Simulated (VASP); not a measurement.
# Si (I4_1/amd) in VASP: relaxation of cell and atoms with PBE

Aim: the relaxation of cell and atoms of Si with PBE.

Program: VASP 6.6.1. These are calculated values, not measurements. Logs are shortened: lines on timing, memory, paths and dates and some standing lists are left out, and cuts for length are marked.

## Step 1: The cell of the first run

Symmetry: I4_1/amd, No. 141, tetragonal system. Conventional cell: a = 3.690 Å, b = 3.690 Å, c = 5.064 Å, α = 90.00°, β = 90.00°, γ = 90.00°. Within 3.0 Å of Si (site symmetry -4m2) lie 4 Si at 2.24 Å.

## Step 2: Relaxation of cell and atoms, PBE

INCAR reads:

```
SYSTEM = Si
PREC = Accurate
ENCUT = 500
EDIFF = 1E-7
ISMEAR = 0
SIGMA = 0.01
LREAL = .False.
LASPH = .True.
NELM = 120
ALGO = Normal
ISIF = 3
LWAVE = .False.
LCHARG = .False.
GGA = PE
IBRION = 2
NSW = 80
EDIFFG = -0.01
GGA_COMPAT = .False.
NELMIN = 4
```

KPOINTS reads:

```
Automatic mesh
0
Gamma
  6 6 6
  0 0 0
```

POSCAR reads:

```
Si
1.0
    0.0000000000      2.6090237220      2.5319154180
    2.6090237220      0.0000000000      2.5319154180
    2.6090237220      2.6090237220      0.0000000000
Si
2
Direct
    0.0000000000      0.0000000000      0.0000000000
    0.2500000000      0.2500000000      0.2500000000
```

Potentials or basis: VASP PAW PBE potentials, release 64 (Si).

The run is started by

```
$ cat potpaw_PBE.64/Si/POTCAR > POTCAR
$ mpirun -np 1 vasp_std > vasp.out
```

OUTCAR:

```text
SYSTEM = Si
   PREC = Accurate
   ENCUT = 500
   EDIFF = 1E-7
   ISMEAR = 0
   LREAL = .False.
   LASPH = .True.
   NELM = 120
   ISIF = 3
   GGA = PE
   IBRION = 2
   NSW = 80
   EDIFFG = -0.01
   NELMIN = 4

 ion  position               nearest neighbor table
   1  0.000  0.000  0.000-   2 2.24   2 2.24   2 2.24   2 2.24
   2  0.250  0.250  0.250-   1 2.24   1 2.24   1 2.24   1 2.24

  LATTYP: Found a body centered tetragonal cell.
 ALAT       =     3.6897167322
 C/A-ratio  =     1.3724172351

  Lattice vectors:

 A1 = (   0.0000000000,  -2.6090237220,  -2.5319154180)
 A2 = (   0.0000000000,   2.6090237220,  -2.5319154180)
 A3 = (   2.6090237220,   0.0000000000,   2.5319154180)

Analysis of symmetry for initial positions (statically):
=====================================================================
 Subroutine PRICEL returns:
 Original cell was already a primitive cell.

 Routine SETGRP: Setting up the symmetry group for a
 body centered tetragonal supercell.

 Subroutine GETGRP returns: Found 16 space group operations
 (whereof  8 operations were pure point group operations)
 out of a pool of 16 trial point group operations.

The static configuration has the point symmetry D_2d.
 The point group associated with its full space group is D_4h.

Analysis of symmetry for dynamics (positions and initial velocities):
=====================================================================
 Subroutine PRICEL returns:
 Original cell was already a primitive cell.

 Routine SETGRP: Setting up the symmetry group for a
 body centered tetragonal supercell.

 Subroutine GETGRP returns: Found 16 space group operations
 (whereof  8 operations were pure point group operations)
 out of a pool of 16 trial point group operations.

The dynamic configuration has the point symmetry D_2d.
 The point group associated with its full space group is D_4h.

 Subroutine INISYM returns: Found 16 space group operations
 (whereof  8 operations are pure point group operations),
 and found     1 'primitive' translations

----------------------------------------------------------------------------------------

                                     Primitive cell

  volume of cell :      34.4695

  direct lattice vectors                    reciprocal lattice vectors
     0.000000000  2.609023722  2.531915418    -0.191642566  0.191642566  0.197478951
     2.609023722  0.000000000  2.531915418     0.191642566 -0.191642566  0.197478951
     2.609023722  2.609023722  0.000000000     0.191642566  0.191642566 -0.197478951

  length of vectors
     3.635601802  3.635601802  3.689716732     0.335338161  0.335338161  0.335338161

  position of ions in fractional coordinates (direct lattice)
     0.000000000  0.000000000  0.000000000
     0.250000000  0.250000000  0.250000000

  ion indices of the primitive-cell ions
   primitive index   ion index
                 1           1
                 2           2

----------------------------------------------------------------------------------------

 KPOINTS: Automatic mesh

Automatic generation of k-mesh.
 Grid dimensions read from file:
 generate k-points for:    6    6    6

 Generating k-lattice:

  Cartesian coordinates                     Fractional coordinates (reciprocal lattice)
    -0.031940428  0.031940428  0.032913158     0.166666667  0.000000000  0.000000000
     0.031940428 -0.031940428  0.032913158     0.000000000  0.166666667  0.000000000
     0.031940428  0.031940428 -0.032913158     0.000000000  0.000000000  0.166666667

  Length of vectors
     0.055889693  0.055889693  0.055889693

  Shift w.r.t. Gamma in fractional coordinates (k-lattice)
     0.000000000  0.000000000  0.000000000

 Subroutine IBZKPT returns following result:
 ===========================================

 Found     30 irreducible k-points:

 Following reciprocal coordinates:
            Coordinates               Weight
  0.000000  0.000000  0.000000      1.000000
  0.166667  0.000000  0.000000      8.000000
  0.333333  0.000000  0.000000      8.000000
  0.500000  0.000000  0.000000      4.000000
  0.166667  0.166667  0.000000      2.000000
  0.333333  0.166667  0.000000      8.000000
[... 16 lines left out ...]
  0.333333  0.000000  0.333333      4.000000
  0.500000  0.000000  0.333333     16.000000
 [... further k-points ...]
   k-points           NKPTS =     30   k-points in BZ     NKDIM =     30   number of bands    NBANDS=      8
   number of dos      NEDOS =    301   number of ions     NIONS =      2
   total plane-waves  NPLWV =  21952
   dimension x,y,z NGX =    28 NGY =   28 NGZ =   28
   dimension x,y,z NGXF=    56 NGYF=   56 NGZF=   56
   ions per type =               2
   NGX,Y,Z   is equivalent  to a cutoff of  12.80, 12.80, 12.62 a.u.
   NGXF,Y,Z  is equivalent  to a cutoff of  25.61, 25.61, 25.23 a.u.
 SYSTEM =  Si
   PREC   = accura    normal or accurate (medium, high low for compatibility)
   ISTART =      0    job   : 0-new  1-cont  2-samecut
   ICHARG =      2    charge: 1-file 2-atom 10-const
   ISPIN  =      1    spin polarized calculation?
   LNONCOLLINEAR =      F non collinear calculations
   LSORBIT =      F    spin-orbit coupling
   LASPH  =      T    aspherical Exc in radial PAW
   ENCUT  =  500.0 eV  36.75 Ry    6.06 a.u.   6.63  6.63  6.73*2*pi/ulx,y,z
   NELM   =    120;   NELMIN=  4; NELMDL= -5     # of ELM steps
   EDIFF  = 0.1E-06   stopping-criterion for ELM
   LREAL  =      F    real-space projection
   EDIFFG = -.1E-01   stopping-criterion for IOM
   NSW    =     80    number of steps for IOM
   IBRION =      2    ionic relax: 0-MD 1-quasi-New 2-CG
   NFREE  =      1    steps in history (QN), initial steepest desc. (CG)
   ISIF   =      3    stress and relaxation
   ISYM   =      2    0-nonsym 1-usesym 2-fastsym
   POTIM  = 0.5000    time-step for ionic-motion
   TEBEG  =    0.0;   TEEND  =   0.0 temperature during run
   PSTRESS=    0.0 pullay stress
   NELECT =       8.0000    total number of electrons
   NUPDOWN=      -1.0000    fix difference up-down
   EMIN   =  10.00;   EMAX   =-10.00  energy-range for DOS
   EFERMI =   0.00;   METHOD = LEGACY
   ISMEAR =     0;   SIGMA  =   0.01  broadening in eV -4-tet -1-fermi 0-gaus
   EFERMI_NEDOS =   21; number of points for ismear=-14 and -15
   IALGO  =     38    algorithm
   IMIX   =      4    mixing-type and parameters
     AMIX     =   0.40;   BMIX     =  1.00
     AMIX_MAG =   1.60;   BMIX_MAG =  1.00
  volume/ion in A,a.u.               =      17.23       116.31
  Fermi-wavevector in a.u.,A,eV,Ry     =   1.006066  1.901189 13.771389  1.012169
  Thomas-Fermi vector in A             =   2.138785
   LORBIT       =      0    0 simple, 1 ext, 2 COOP (PROOUT), +10 PAW based schemes
   GGA     = PE    functional components
   LHFCALC =     F    Hartree Fock is set to
   AEXX    =    0.0000 exact exchange contribution
   IVDW    =     0    specifies the selected vdW correction
   LEPSILON=     F    determine dielectric tensor
   LRPA    =     F    only Hartree local field effects (RPA)
 conjugate gradient relaxation of ions
 non-spin polarized calculation
 Gauss-broadening in eV      SIGMA  =   0.01
  energy-cutoff  :      500.00
  volume of cell :       34.47
 maximum number of plane-waves:       893
 NGX is ok and might be reduce to    28

--------------------------------------- Ionic step        1  -------------------------------------------

 number of electron       8.0000000 magnetization

 Free energy of the ion-electron system (eV)
  ---------------------------------------------------
  ext. energy  EPLUGINS =         0.00000000
  ---------------------------------------------------
  free energy    TOTEN  =       -10.44007415 eV

  energy without entropy =      -10.44007356  energy(sigma->0) =      -10.44007386

 E-fermi :   7.6273     XC(G=0): -10.0032

 val. band max:        7.6060766762   @ k =   0.0000   0.0000   0.0000
 cond. band min:       7.6500083716   @ k =   0.5000   0.5000   0.0000
 fundamental gap:      0.0439316954
 Fermi energy:         7.6273179691

 k-point     1 :       0.0000    0.0000    0.0000
  band No.  band energies     occupation
      1      -5.6000      2.00000
      2       7.3898      2.00000
      3       7.3898      2.00000
      4       7.6061      1.99734
      5      10.0074      0.00000
      6      10.1062      0.00000
      7      10.1062      0.00000
      8      12.6340      0.00000
[... 243 lines left out ...]
 k-point    24 :       0.5000    0.0000    0.3333
  band No.  band energies     occupation
      1      -2.1371      2.00000
      2       0.4892      2.00000
      3       3.2390      2.00000
      4       4.6239      2.00000
      5       8.3282      0.00000
      6      10.2188      0.00000
      7      15.2133      0.00000
      8      15.9701      0.00000

 [... further k-points ...]
[... 5 lines left out ...]
  --------------------------------------------------------------------------------------
  -------------------------------------------------------------------------------------
  Total        4.5250348      4.5250348      5.0545550      0.0000000     -0.0000000      0.0000000
  in kB      210.3280812    210.3280812    234.9407053      0.0000000     -0.0000000      0.0000000
  external PRESSURE =     218.5322892 kB  Pullay stress =       0.0000000 kB
[... 165 lines left out ...]
  energy  without entropy=      -10.8246689712  energy(sigma->0) =      -10.82466897

--------------------------------------- Ionic step        6  -------------------------------------------

 number of electron       8.0000000 magnetization

 Free energy of the ion-electron system (eV)
  ---------------------------------------------------
  ext. energy  EPLUGINS =         0.00000000
  ---------------------------------------------------
  free energy    TOTEN  =       -10.82574713 eV

  energy without entropy =      -10.82574713  energy(sigma->0) =      -10.82574713

 E-fermi :   5.7299     XC(G=0):  -9.3223

 val. band max:        5.6244580109   @ k =   0.0000   0.0000   0.0000
 cond. band min:       6.3709835753   @ k =   0.5000   0.0000   0.5000
 fundamental gap:      0.7465255644
 Fermi energy:         5.7299212090

 k-point     1 :       0.0000    0.0000    0.0000
  band No.  band energies     occupation
      1      -6.1923      2.00000
      2       5.6214      2.00000
      3       5.6245      2.00000
      4       5.6245      2.00000
      5       8.1765      0.00000
      6       8.1765      0.00000
      7       8.1781      0.00000
      8       8.7573      0.00000
[... 243 lines left out ...]
 k-point    24 :       0.5000    0.0000    0.3333
  band No.  band energies     occupation
      1      -3.1815      2.00000
      2      -0.8938      2.00000
      3       2.0720      2.00000
      4       3.1193      2.00000
      5       6.7156      0.00000
      6       8.3419      0.00000
      7      12.9880      0.00000
      8      13.0007      0.00000

 [... further k-points ...]
[... 5 lines left out ...]
  --------------------------------------------------------------------------------------
  -------------------------------------------------------------------------------------
  Total        0.0161516      0.0161516      0.0055218      0.0000000      0.0000000      0.0000000
  in kB        0.6328522      0.6328522      0.2163543      0.0000000      0.0000000      0.0000000
  external PRESSURE =       0.4940196 kB  Pullay stress =       0.0000000 kB
[... 17 lines left out ...]
  FREE ENERGIE OF THE ION-ELECTRON SYSTEM (eV)
  ---------------------------------------------------
  free  energy   TOTEN  =       -10.8257471257 eV

  energy  without entropy=      -10.8257471257  energy(sigma->0) =      -10.82574713

 reached required accuracy - stopping structural energy minimisation
```

It took 35 s on 1 thread of Intel Xeon 8481C, shared host; peak memory 0.14 GiB.

Results:

- Free energy: -10.8257 eV
- Relaxed volume: 20.45 Å³/atom
- Relaxed cell: a = 3.867 Å, b = 3.867 Å, c = 3.866 Å, α = 60.01°, β = 60.01°, γ = 59.99°
- Space group after relaxing (to 0.1 Å): Fd-3m (No. 227)
- Energy gained by relaxing: 192.8 meV/atom
- Ionic steps: 6
- Pressure after relaxing: 0.0 GPa
- Band gap on the k mesh: 0.75 eV (least direct gap 2.55 eV)

The path:
| step | energy change (eV) | largest force (eV/Å) | pressure (GPa) | volume (Å³) |
| --- | --- | --- | --- | --- |
| 1 | 0.0000 | 0.0000 | 21.85 | 34.47 |
| 2 | -0.1523 | 0.0000 | -9.65 | 47.57 |
| 3 | -0.3811 | 0.0000 | -0.28 | 41.03 |
| 4 | -0.3812 | 0.0000 | 0.03 | 40.89 |
| 5 | -0.3846 | 0.0000 | 0.04 | 40.89 |
| 6 | -0.3857 | 0.0000 | 0.05 | 40.89 |

Final structure:
```cif
data_structure
_symmetry_space_group_name_H-M 'P 1'
_symmetry_Int_Tables_number 1
_cell_length_a 3.8673
_cell_length_b 3.8673
_cell_length_c 3.8665
_cell_angle_alpha 60.007
_cell_angle_beta 60.007
_cell_angle_gamma 59.986
_cell_volume 40.89
loop_
_atom_site_label
_atom_site_type_symbol
_atom_site_fract_x
_atom_site_fract_y
_atom_site_fract_z
_atom_site_occupancy
Si1 Si 0.00000 0.00000 0.00000 1
Si2 Si 0.25000 0.25000 0.25000 1
```

Levels at points of the mesh, in eV from the valence-band top:
| k point | band 1 | band 2 | band 3 | band 4 | band 5 | band 6 | band 7 | band 8 |
| --- | --- | --- | --- | --- | --- | --- | --- | --- |
| (0.00, 0.00, 0.00) | -11.82 | 0.00 | 0.00 | 0.00 | 2.55 | 2.55 | 2.55 | 3.13 |
| (0.50, 0.00, 0.00) | -9.54 | -6.87 | -1.18 | -1.18 | 1.46 | 3.34 | 3.35 | 7.70 |
| (0.50, 0.50, 0.00) | -7.75 | -7.75 | -2.79 | -2.79 | 0.75 | 0.75 | 9.93 | 9.93 |
| (0.50, 0.00, 0.50) | -7.75 | -7.75 | -2.80 | -2.80 | 0.75 | 0.75 | 9.93 | 9.93 |

Caveat: the volume moved by over 15 % at a fixed basis, so the end points are rough. A k mesh can miss the band edges.
